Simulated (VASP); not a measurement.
I:

```
CELL_PARAMETERS angstrom
4.35311 0.00000 0.00000
1.71770 3.99989 0.00000
0.00000 0.00000 9.79344
ATOMIC_POSITIONS crystal
I 0.85070 0.14930 0.88440
I 0.35070 0.64930 0.61560
I 0.14930 0.85070 0.11560
I 0.64930 0.35070 0.38440
```

```yaml
Program: VASP 6.6.1
Task: relaxation of cell and atoms
Functional: PBE
Potentials_or_basis: VASP PAW PBE potentials, release 64 (I)
Cutoff: 600 eV
k_mesh: 6 × 6 × 2
Occupations: gaussian, width 0.01 eV
Spin: no spin polarisation
```

At the start: pressure 1.8 GPa; volume 42.63 Å³/atom.

Q: How do energy, volume and symmetry change on relaxing?

A: Over 18 steps the energy falls by 50.1 meV/atom and the volume is 51.46 Å³/atom (+20.7 %); space group Cmce (No. 64, to 0.1 Å) before and after.

The path:
| step | energy change (eV) | largest force (eV/Å) | pressure (GPa) | volume (Å³) |
| --- | --- | --- | --- | --- |
| 1 | 0.0000 | 0.8398 | 1.76 | 170.52 |
| 2 | -0.0402 | 0.2874 | -1.03 | 182.31 |
| 3 | -0.0758 | 0.1346 | -0.04 | 177.17 |
| 4 | -0.1039 | 0.1152 | -0.02 | 178.31 |
| 5 | -0.1579 | 0.0581 | 0.20 | 181.49 |
| 6 | -0.1029 | 0.3479 | 1.31 | 186.77 |
| 7 | -0.1667 | 0.0857 | 0.42 | 183.01 |
| 8 | -0.1725 | 0.1952 | -0.28 | 189.68 |
| 9 | -0.1740 | 0.1363 | -0.07 | 187.52 |
| 10 | -0.1849 | 0.1011 | -0.08 | 191.47 |
| 11 | -0.1983 | 0.0112 | -0.05 | 201.18 |
| 12 | -0.1995 | 0.0221 | -0.03 | 204.50 |
| 13 | -0.1996 | 0.0332 | -0.03 | 205.64 |
| 14 | -0.2002 | 0.0135 | 0.02 | 205.57 |
| 15 | -0.2003 | 0.0055 | 0.03 | 205.55 |
| 16 | -0.1999 | 0.0545 | -0.11 | 206.50 |
| 17 | -0.2004 | 0.0113 | -0.01 | 205.79 |
| 18 | -0.2005 | 0.0085 | 0.00 | 205.84 |

Final structure:
```xyz
4
Lattice="5.0550 0.5535 0.0000 2.5032 4.4264 0.0000 0.0000 0.0000 9.8063" Properties=species:S:1:pos:R:3 pbc="T T T"
I     4.6489    1.1698    8.6111
I     3.3730    3.1063    6.0983
I     2.9093    3.8101    1.1952
I     4.1852    1.8736    3.7080
```

Caveat: the volume moved by over 15 % at a fixed basis, so the end points are rough; this functional lacks dispersion, which holds the molecules together, so the pressure and a relaxed volume are unreliable.

The PBE cell relaxation behind this (4 atoms in its input) took 25 min on one MPI rank of virtual AMD Turin. Command: `mpirun -np 1 vasp_std > vasp.out`. The host was shared with other jobs, which can slow a run.
